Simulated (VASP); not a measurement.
# VO2 (P4_2/mnm) in VASP: further runs

Runs on VO2. Level: PBE+U. Tasks: single point, relaxation of cell and atoms.

All numbers are computed with VASP 6.6.1; they aren't measurements. Logs are shortened: lines on timing, memory, paths and dates and some standing lists are left out, and cuts for length are marked.

## 1. The cell of the first run

Symmetry: P4_2/mnm, No. 136, tetragonal system. Conventional cell: a = 4.109 Å, b = 4.109 Å, c = 2.851 Å, α = 90.00°, β = 90.00°, γ = 90.00°. Within 2.3 Å of V (site symmetry mmm) lie 6 O at 1.74 to 1.84 Å. Within 2.4 Å of O (site symmetry m2m) lie 3 V at 1.74 to 1.84 Å and 1 O at 2.32 Å.

## 2. Single point, PBE+U, collinear spin, ferromagnetic start

The input, INCAR:

```
  PREC = Accurate
  ENCUT = 600
  EDIFF = 1E-6
  ISMEAR = 0
  SIGMA = 0.02
  LREAL = F
  LASPH = T
  NELM = 200
  ALGO = Normal
  ISIF = 2
  LWAVE = F
  LCHARG = F
  ISPIN = 2
  MAGMOM = -0.86 -0.86 0 0 0 0
  LORBIT = 11
  LMAXMIX = 4
  LDAU = T
  LDAUTYPE = 2
  LDAUL = 2 -1
  LDAUU = 3.25 0
  LDAUJ = 0 0
  LDAUPRINT = 1
  GGA = PE
  NBANDS = 38
  GGA_COMPAT = F
```

The input, KPOINTS:

```
regular mesh
0
Gamma
  8 8 10
```

The input, POSCAR:

```
VO2
1.0
    4.1094144046      0.0000000000      0.0000000000
    0.0000000000      4.1094144046      0.0000000000
    0.0000000000      0.0000000000      2.8512264786
V O
2 4
Direct
    0.0000000000      0.0000000000      0.0000000000
    0.5000000000      0.5000000000      0.5000000000
    0.3001660300      0.3001660300      0.0000000000
    0.6998339700      0.6998339700      0.0000000000
    0.8001660300      0.1998339700      0.5000000000
    0.1998339700      0.8001660300      0.5000000000
```

Potentials or basis: VASP PAW PBE potentials, release 64 (V_sv, O).

Launch:

```
$ cat potpaw_PBE.64/V_sv/POTCAR potpaw_PBE.64/O/POTCAR > POTCAR
$ mpirun -np 1 vasp_std > vasp.out
```

OUTCAR:

```text
PREC = Accurate
   ENCUT = 600
   EDIFF = 1E-6
   ISMEAR = 0
   LREAL = F
   LASPH = T
   NELM = 200
   ISIF = 2
   ISPIN = 2
   LORBIT = 11
   GGA = PE

 ion  position               nearest neighbor table
   1  0.000  0.000  0.000-   3 1.74   4 1.74   5 1.84   6 1.84   5 1.84   6 1.84
   2  0.500  0.500  0.500-   5 1.74   6 1.74   3 1.84   4 1.84   3 1.84   4 1.84
   3  0.300  0.300  0.000-   1 1.74   2 1.84   2 1.84
   4  0.700  0.700  0.000-   1 1.74   2 1.84   2 1.84
   5  0.800  0.200  0.500-   2 1.74   1 1.84   1 1.84
   6  0.200  0.800  0.500-   2 1.74   1 1.84   1 1.84

  LATTYP: Found a simple tetragonal cell.
 ALAT       =     4.1094144046
 C/A-ratio  =     0.6938279273

  Lattice vectors:

 A1 = (   4.1094144046,   0.0000000000,   0.0000000000)
 A2 = (   0.0000000000,   4.1094144046,   0.0000000000)
 A3 = (   0.0000000000,   0.0000000000,   2.8512264786)

Analysis of symmetry for initial positions (statically):
=====================================================================
 Subroutine PRICEL returns:
 Original cell was already a primitive cell.

 Routine SETGRP: Setting up the symmetry group for a
 simple tetragonal supercell.

 Subroutine GETGRP returns: Found 16 space group operations
 (whereof  8 operations were pure point group operations)
 out of a pool of 16 trial point group operations.

The static configuration has the point symmetry D_2h.
 The point group associated with its full space group is D_4h.

Analysis of symmetry for dynamics (positions and initial velocities):
=====================================================================
 Subroutine PRICEL returns:
 Original cell was already a primitive cell.

 Routine SETGRP: Setting up the symmetry group for a
 simple tetragonal supercell.

 Subroutine GETGRP returns: Found 16 space group operations
 (whereof  8 operations were pure point group operations)
 out of a pool of 16 trial point group operations.

The dynamic configuration has the point symmetry D_2h.
 The point group associated with its full space group is D_4h.

Analysis of structural, dynamic, and magnetic symmetry:
=====================================================================
 Subroutine PRICEL returns:
 Original cell was already a primitive cell.

 Routine SETGRP: Setting up the symmetry group for a
 simple tetragonal supercell.

 Subroutine GETGRP returns: Found 16 space group operations
 (whereof  8 operations were pure point group operations)
 out of a pool of 16 trial point group operations.

The overall configuration has the point symmetry D_2h.
 The point group associated with its full space group is D_4h.

 Subroutine INISYM returns: Found 16 space group operations
 (whereof  8 operations are pure point group operations),
 and found     1 'primitive' translations

----------------------------------------------------------------------------------------

                                     Primitive cell

  volume of cell :      48.1495

  direct lattice vectors                    reciprocal lattice vectors
     4.109414405  0.000000000  0.000000000     0.243343674  0.000000000  0.000000000
     0.000000000  4.109414405  0.000000000     0.000000000  0.243343674  0.000000000
     0.000000000  0.000000000  2.851226479     0.000000000  0.000000000  0.350726260

  length of vectors
     4.109414405  4.109414405  2.851226479     0.243343674  0.243343674  0.350726260

  position of ions in fractional coordinates (direct lattice)
     0.000000000  0.000000000  0.000000000
     0.500000000  0.500000000  0.500000000
     0.300166030  0.300166030  0.000000000
     0.699833970  0.699833970  0.000000000
     0.800166030  0.199833970  0.500000000
     0.199833970  0.800166030  0.500000000

  ion indices of the primitive-cell ions
   primitive index   ion index
                 1           1
                 2           2
                 3           3
                 4           4
                 5           5
                 6           6

[... 101 lines left out ...]
   LHFCALC =     F    Hartree Fock is set to
   AEXX    =    0.0000 exact exchange contribution
   IVDW    =     0    specifies the selected vdW correction
   LEPSILON=     F    determine dielectric tensor
   LRPA    =     F    only Hartree local field effects (RPA)
 spin polarized calculation
 Gauss-broadening in eV      SIGMA  =   0.02
  energy-cutoff  :      600.00
  volume of cell :       48.15
 maximum number of plane-waves:      1640
 NGX is ok and might be reduce to    36

atom =   1  type =  1  l = 2

 onsite density matrix

spin component  1

  0.2956  0.0000 -0.1473  0.0000  0.0000
  0.0000  0.2344  0.0000 -0.0956  0.0000
 -0.1473  0.0000  0.1821  0.0000 -0.0000
  0.0000 -0.0956  0.0000  0.2344  0.0000
  0.0000  0.0000 -0.0000  0.0000  0.1543

spin component  2

  0.6088  0.0000  0.2208  0.0000  0.0000
  0.0000  0.2547  0.0000 -0.0880  0.0000
  0.2208  0.0000  0.7805  0.0000 -0.0000
  0.0000 -0.0880  0.0000  0.2547  0.0000
  0.0000  0.0000 -0.0000  0.0000  0.1838

 occupancies and eigenvectors

  o =  0.0811  v = -0.5659  0.0000 -0.8245  0.0000 -0.0000  0.0000  0.0000  0.0000  0.0000  0.0000      0.0000  0.0000  0.0000  0.0000  0.0000  0.0000  0.0000  0.0000  0.0000  0.0000
  o =  0.1388  v =  0.0000 -0.7071  0.0000 -0.7071 -0.0000  0.0000  0.0000  0.0000  0.0000  0.0000      0.0000  0.0000  0.0000  0.0000  0.0000  0.0000  0.0000  0.0000  0.0000  0.0000
  o =  0.1543  v = -0.0000 -0.0000 -0.0000  0.0000  1.0000  0.0000  0.0000  0.0000  0.0000  0.0000      0.0000  0.0000  0.0000  0.0000  0.0000  0.0000  0.0000  0.0000  0.0000  0.0000
  o =  0.1667  v =  0.0000  0.0000  0.0000  0.0000  0.0000 -0.0000  0.7071  0.0000  0.7071  0.0000      0.0000  0.0000  0.0000  0.0000  0.0000  0.0000  0.0000  0.0000  0.0000  0.0000
  o =  0.1838  v =  0.0000  0.0000  0.0000  0.0000  0.0000 -0.0000 -0.0000  0.0000 -0.0000  1.0000      0.0000  0.0000  0.0000  0.0000  0.0000  0.0000  0.0000  0.0000  0.0000  0.0000
  o =  0.3300  v =  0.0000  0.7071  0.0000 -0.7071  0.0000  0.0000  0.0000  0.0000  0.0000  0.0000      0.0000  0.0000  0.0000  0.0000  0.0000  0.0000  0.0000  0.0000  0.0000  0.0000
  o =  0.3428  v =  0.0000  0.0000  0.0000  0.0000  0.0000  0.0000 -0.7071 -0.0000  0.7071 -0.0000      0.0000  0.0000  0.0000  0.0000  0.0000  0.0000  0.0000  0.0000  0.0000  0.0000
  o =  0.3967  v = -0.8245  0.0000  0.5659  0.0000 -0.0000  0.0000  0.0000  0.0000  0.0000  0.0000      0.0000  0.0000  0.0000  0.0000  0.0000  0.0000  0.0000  0.0000  0.0000  0.0000
  o =  0.4578  v =  0.0000  0.0000  0.0000  0.0000  0.0000 -0.8254 -0.0000  0.5646  0.0000 -0.0000      0.0000  0.0000  0.0000  0.0000  0.0000  0.0000  0.0000  0.0000  0.0000  0.0000
  o =  0.9315  v =  0.0000  0.0000  0.0000  0.0000  0.0000 -0.5646  0.0000 -0.8254 -0.0000  0.0000      0.0000  0.0000  0.0000  0.0000  0.0000  0.0000  0.0000  0.0000  0.0000  0.0000

atom =   2  type =  1  l = 2

 onsite density matrix

spin component  1

  0.2956  0.0000  0.1473  0.0000  0.0000
  0.0000  0.2344  0.0000  0.0956  0.0000
  0.1473  0.0000  0.1821  0.0000 -0.0000
  0.0000  0.0956  0.0000  0.2344  0.0000
  0.0000  0.0000 -0.0000  0.0000  0.1543

spin component  2

  0.6088  0.0000 -0.2208  0.0000  0.0000
  0.0000  0.2547  0.0000  0.0880  0.0000
 -0.2208  0.0000  0.7805  0.0000 -0.0000
  0.0000  0.0880  0.0000  0.2547  0.0000
  0.0000  0.0000 -0.0000  0.0000  0.1838

 occupancies and eigenvectors

  o =  0.0811  v = -0.5659  0.0000  0.8245 -0.0000  0.0000  0.0000  0.0000  0.0000  0.0000  0.0000      0.0000  0.0000  0.0000  0.0000  0.0000  0.0000  0.0000  0.0000  0.0000  0.0000
  o =  0.1388  v = -0.0000 -0.7071  0.0000  0.7071 -0.0000  0.0000  0.0000  0.0000  0.0000  0.0000      0.0000  0.0000  0.0000  0.0000  0.0000  0.0000  0.0000  0.0000  0.0000  0.0000
  o =  0.1543  v = -0.0000  0.0000  0.0000 -0.0000 -1.0000  0.0000  0.0000  0.0000  0.0000  0.0000      0.0000  0.0000  0.0000  0.0000  0.0000  0.0000  0.0000  0.0000  0.0000  0.0000
  o =  0.1667  v =  0.0000  0.0000  0.0000  0.0000  0.0000  0.0000  0.7071  0.0000 -0.7071  0.0000      0.0000  0.0000  0.0000  0.0000  0.0000  0.0000  0.0000  0.0000  0.0000  0.0000
  o =  0.1838  v =  0.0000  0.0000  0.0000  0.0000  0.0000  0.0000 -0.0000  0.0000  0.0000  1.0000      0.0000  0.0000  0.0000  0.0000  0.0000  0.0000  0.0000  0.0000  0.0000  0.0000
  o =  0.3300  v = -0.0000 -0.7071  0.0000 -0.7071  0.0000  0.0000  0.0000  0.0000  0.0000  0.0000      0.0000  0.0000  0.0000  0.0000  0.0000  0.0000  0.0000  0.0000  0.0000  0.0000
  o =  0.3428  v =  0.0000  0.0000  0.0000  0.0000  0.0000  0.0000  0.7071  0.0000  0.7071  0.0000      0.0000  0.0000  0.0000  0.0000  0.0000  0.0000  0.0000  0.0000  0.0000  0.0000
  o =  0.3967  v = -0.8245  0.0000 -0.5659  0.0000  0.0000  0.0000  0.0000  0.0000  0.0000  0.0000      0.0000  0.0000  0.0000  0.0000  0.0000  0.0000  0.0000  0.0000  0.0000  0.0000
  o =  0.4578  v =  0.0000  0.0000  0.0000  0.0000  0.0000 -0.8254 -0.0000 -0.5646  0.0000  0.0000      0.0000  0.0000  0.0000  0.0000  0.0000  0.0000  0.0000  0.0000  0.0000  0.0000
  o =  0.9315  v =  0.0000  0.0000  0.0000  0.0000  0.0000 -0.5646  0.0000  0.8254  0.0000 -0.0000      0.0000  0.0000  0.0000  0.0000  0.0000  0.0000  0.0000  0.0000  0.0000  0.0000

 number of electron      50.0000008 magnetization      -1.9999283

 Free energy of the ion-electron system (eV)
  ---------------------------------------------------
  ext. energy  EPLUGINS =         0.00000000
  ---------------------------------------------------
  free energy    TOTEN  =       -43.27862980 eV

  energy without entropy =      -43.27862980  energy(sigma->0) =      -43.27862980

 E-fermi :   8.7284     XC(G=0): -12.9664

 val. band max:        8.5623275505   @ k =   0.2500   0.2500   0.2000
 cond. band min:       9.2938210603   @ k =   0.5000   0.0000   0.5000
 fundamental gap:      0.7314935098
 Fermi energy:         8.7284204703

 spin component 1

 k-point     1 :       0.0000    0.0000    0.0000
  band No.  band energies     occupation
      1     -55.9550      1.00000
      2     -55.9193      1.00000
      3     -30.7456      1.00000
      4     -30.7456      1.00000
      5     -29.4818      1.00000
      6     -29.4064      1.00000
[... 1913 lines left out ...]
     36      20.2692      0.00000
     37      22.7789      0.00000

 [... further k-points ...]

 [bands above 37 left out]

------------------------ aborting loop because EDIFF is reached ----------------------------------------

  FORCE on cell =-STRESS in cart. coord.  units (eV):
  Direction    XX          YY          ZZ          XY          YZ          ZX
  --------------------------------------------------------------------------------------
  -------------------------------------------------------------------------------------
  Total       28.8287731     28.8287731     28.8311228     -0.0000000      0.0000000      0.0000000
  in kB      959.2794692    959.2794692    959.3576530     -0.0000000      0.0000000      0.0000000
  external PRESSURE =     959.3055305 kB  Pullay stress =       0.0000000 kB

 VOLUME and BASIS-vectors are now :
 -----------------------------------------------------------------------------
  energy-cutoff  :      600.00
  volume of cell :       48.15
      direct lattice vectors                 reciprocal lattice vectors
     4.109414405  0.000000000  0.000000000     0.243343674  0.000000000  0.000000000
     0.000000000  4.109414405  0.000000000     0.000000000  0.243343674  0.000000000
     0.000000000  0.000000000  2.851226479     0.000000000  0.000000000  0.350726260

 POSITION                                       TOTAL-FORCE (eV/Angst)
 -----------------------------------------------------------------------------------
      0.00000      0.00000      0.00000         0.000000     -0.000000      0.000000
      2.05471      2.05471      1.42561         0.000000     -0.000000      0.000000
      1.23351      1.23351      0.00000         0.069202      0.069202      0.000000
      2.87591      2.87591      0.00000        -0.069202     -0.069202     -0.000000
      3.28821      0.82120      1.42561         0.069202     -0.069202     -0.000000
      0.82120      3.28821      1.42561        -0.069202      0.069202      0.000000
 -----------------------------------------------------------------------------------
    total drift:                                0.000000      0.000000      0.000000

  FREE ENERGIE OF THE ION-ELECTRON SYSTEM (eV)
  ---------------------------------------------------
  free  energy   TOTEN  =       -43.2786297973 eV

  energy  without entropy=      -43.2786297973  energy(sigma->0) =      -43.27862980

 total charge

# of ion       s       p       d       tot
------------------------------------------
    1        2.376   6.529   3.135  12.040
    2        2.376   6.529   3.135  12.040
    3        1.585   3.640   0.000   5.225
    4        1.585   3.640   0.000   5.225
    5        1.585   3.640   0.000   5.225
    6        1.585   3.640   0.000   5.225
--------------------------------------------------
tot         11.093  27.620   6.269  44.982

 magnetization (x)

# of ion       s       p       d       tot
------------------------------------------
    1       -0.018  -0.018  -0.979  -1.016
    2       -0.018  -0.018  -0.979  -1.016
    3        0.001   0.016   0.000   0.018
    4        0.001   0.016   0.000   0.018
    5        0.001   0.016   0.000   0.018
    6        0.001   0.016   0.000   0.018
--------------------------------------------------
tot         -0.031   0.030  -1.959  -1.960
```

It took 3 min on 1 thread of Intel Xeon Platinum 8488C (Sapphire Rapids), shared host; peak memory 0.39 GiB.

Results:

```yaml
Free_energy: -43.2786 eV
Pressure: 95.9 GPa
Largest_force: 0.098 eV/Å
Band_gap_on_the_k_mesh: 0.73 eV (least direct gap 1.11 eV)
Net_moment: -2.00 μB per cell
Site_moments: V -1.02; O +0.02 μB
Valence_electrons_inside_the_program's_atomic_spheres: V 12.04; O 5.22
```

Forces on the atoms (eV/Å):
```
V    0.000  0.000  0.000
V    0.000  0.000  0.000
O    0.069  0.069  0.000
O   -0.069 -0.069  0.000
O    0.069 -0.069  0.000
O   -0.069  0.069  0.000
```

Levels at points of the mesh, in eV from the valence-band top:
Spin up:
| k point | band 22 | band 23 | band 24 | band 25 | band 26 | band 27 |
| --- | --- | --- | --- | --- | --- | --- |
| (0.00, 0.00, 0.00) | -1.31 | -1.31 | -0.97 | 1.87 | 1.87 | 1.89 |
| (0.50, 0.00, 0.00) | -3.46 | -1.92 | -1.92 | 2.89 | 2.89 | 3.13 |
| (0.50, 0.50, 0.00) | -2.86 | -2.06 | -2.06 | 1.93 | 1.93 | 2.36 |
| (0.00, 0.00, 0.50) | -3.78 | -2.57 | -2.57 | 3.08 | 3.08 | 3.70 |
| (0.50, 0.00, 0.50) | -3.46 | -2.32 | -2.32 | 1.42 | 1.42 | 3.92 |
| (0.50, 0.50, 0.50) | -2.84 | -1.54 | -1.54 | 2.42 | 2.42 | 2.97 |
Spin down:
| k point | band 23 | band 24 | band 25 | band 26 | band 27 | band 28 | band 29 | band 30 |
| --- | --- | --- | --- | --- | --- | --- | --- | --- |
| (0.00, 0.00, 0.00) | -1.29 | -1.29 | -0.90 | -0.87 | 1.17 | 1.17 | 1.17 | 3.55 |
| (0.50, 0.00, 0.00) | -1.88 | -1.88 | -0.36 | -0.36 | 2.22 | 2.22 | 2.69 | 2.69 |
| (0.50, 0.50, 0.00) | -2.09 | -2.09 | -1.41 | -1.41 | 1.23 | 1.23 | 3.18 | 3.18 |
| (0.00, 0.00, 0.50) | -2.60 | -2.60 | -0.73 | -0.73 | 2.48 | 2.48 | 3.13 | 3.13 |
| (0.50, 0.00, 0.50) | -2.28 | -2.28 | -0.73 | -0.73 | 0.73 | 0.73 | 3.40 | 3.40 |
| (0.50, 0.50, 0.50) | -1.53 | -1.53 | -0.71 | -0.71 | 1.83 | 1.83 | 2.32 | 2.32 |

Eigenvalues of the final occupation matrices:
| site | spin | trace | eigenvalues |
| --- | --- | --- | --- |
| site 1 d | 1 | 1.10 | 0.08 0.14 0.15 0.33 0.40 |
| site 1 d | 2 | 2.08 | 0.17 0.18 0.34 0.46 0.93 |
| site 2 d | 1 | 1.10 | 0.08 0.14 0.15 0.33 0.40 |
| site 2 d | 2 | 2.08 | 0.17 0.18 0.34 0.46 0.93 |

Caveat: the cell stands under pressure. The state reached can hang on the start; a lower one may exist.

## 3. Single point, PBE+U, collinear spin, ferromagnetic start

This run uses another cell than the first one, of 10.13 Å³/atom.

The input, INCAR:

```
SYSTEM = VO2
PREC     = Accurate       ! precision mode
ENCUT    = 600            ! plane-wave cutoff, eV
EDIFF    = 1E-6           ! SCF threshold, eV
ISMEAR   = 0              ! smearing method
SIGMA    = 0.02           ! smearing width, eV
LREAL    = .False.        ! projectors in reciprocal space
LASPH    = .True.         ! aspherical terms in the spheres
NELM     = 200            ! most SCF steps
ALGO     = Normal         ! electronic algorithm
ISIF     = 2              ! what is computed and relaxed
LWAVE    = .False.        ! write WAVECAR
LCHARG   = .False.        ! write CHGCAR
ISPIN    = 2              ! spin polarisation
MAGMOM   = -0.95 -0.95 0 0 0 0 ! initial moments
LORBIT   = 11             ! projections on sites
LMAXMIX  = 4              ! l up to which the mixer works
LDAU     = .True.         ! DFT+U
LDAUTYPE = 2            
LDAUL    = 2 -1           ! shell
LDAUU    = 3.25 0         ! U, eV
LDAUJ    = 0 0          
LDAUPRINT= 1            
GGA      = PE             ! functional
NBANDS   = 38             ! bands
GGA_COMPAT= .False.
```

The input, KPOINTS:

```
Automatic mesh
0
Gamma
  6 6 10
  0 0 0
```

The input, POSCAR:

```
VO2
1.0
    4.4818798926      0.0000000000      0.0000000000
    0.0000000000      4.4818798926      0.0000000000
    0.0000000000      0.0000000000      3.0258522293
V O
2 4
Direct
    0.0000000000      0.0000000000      0.0000000000
    0.5000000000      0.5000000000      0.5000000000
    0.2989533478      0.2989533478      0.0000000000
    0.7010466522      0.7010466522      0.0000000000
    0.7989533478      0.2010466522      0.5000000000
    0.2010466522      0.7989533478      0.5000000000
```

Potentials or basis: VASP PAW PBE potentials, release 64 (V_sv, O).

Launch:

```
$ cat potpaw_PBE.64/V_sv/POTCAR potpaw_PBE.64/O/POTCAR > POTCAR
$ mpirun -np 1 vasp_std > vasp.out
```

Wall time 1.8 min (1 thread of Intel Xeon 6975P-C (Granite Rapids), shared host); peak memory 0.35 GiB.

It converged, with:

- Free energy: -46.5853 eV
- Pressure: 3.4 GPa
- Largest force: 0.051 eV/Å
- Band gap on the k mesh: 0.99 eV (least direct gap 1.24 eV)
- Net moment: -2.00 μB per cell
- Site moments: V -1.07; O +0.05 μB
- Valence electrons inside the program's atomic spheres: V 11.35; O 5.06

Forces in eV/Å, atoms in the order of the input:
```
V    0.000  0.000  0.000
V    0.000  0.000  0.000
O    0.036  0.036  0.000
O   -0.036 -0.036  0.000
O    0.036 -0.036  0.000
O   -0.036  0.036  0.000
```

Stress tensor (GPa, compression positive):
```
3.47 0.00 0.00
0.00 3.47 0.00
0.00 0.00 3.17
```

Levels at points of the mesh, in eV from the valence-band top:
Spin up:
```csv
k point,band 22,band 23,band 24,band 25,band 26,band 27
"(0.00, 0.00, 0.00)",-0.64,-0.64,-0.14,2.09,2.15,2.15
"(0.50, 0.00, 0.00)",-2.17,-0.90,-0.90,2.78,2.78,3.11
"(0.50, 0.50, 0.00)",-1.81,-1.47,-1.47,2.18,2.18,2.61
"(0.00, 0.00, 0.50)",-2.78,-1.62,-1.62,2.90,2.90,3.33
"(0.50, 0.00, 0.50)",-2.15,-1.24,-1.24,1.80,1.80,3.52
"(0.50, 0.50, 0.50)",-1.57,-0.77,-0.77,2.53,2.53,2.85
```
Spin down:
```tsv
k point	band 22	band 23	band 24	band 25	band 26	band 27	band 28	band 29	band 30	band 31
(0.00, 0.00, 0.00)	-1.00	-0.95	-0.54	-0.54	0.00	1.24	1.37	1.37	2.47	3.42
(0.50, 0.00, 0.00)	-2.22	-0.82	-0.82	-0.56	-0.56	2.04	2.04	2.42	2.42	4.49
(0.50, 0.50, 0.00)	-1.77	-1.42	-1.42	-1.29	-1.29	1.40	1.40	2.79	2.79	3.88
(0.00, 0.00, 0.50)	-2.81	-1.59	-1.59	-0.75	-0.75	2.20	2.20	2.72	2.72	3.81
(0.50, 0.00, 0.50)	-2.31	-1.13	-1.13	-0.76	-0.76	0.99	0.99	2.88	2.88	3.40
(0.50, 0.50, 0.50)	-1.59	-0.75	-0.75	-0.70	-0.70	1.84	1.84	2.15	2.15	4.37
```

Eigenvalues of the final occupation matrices:
| site | spin | trace | eigenvalues |
| --- | --- | --- | --- |
| site 1 d | 1 | 0.86 | 0.05 0.11 0.13 0.26 0.31 |
| site 1 d | 2 | 1.91 | 0.15 0.17 0.29 0.38 0.93 |
| site 2 d | 1 | 0.86 | 0.05 0.11 0.13 0.26 0.31 |
| site 2 d | 2 | 1.91 | 0.15 0.17 0.29 0.38 0.93 |

Caveat: the cell stands under pressure.

(Part 1 of 2 ends here.)
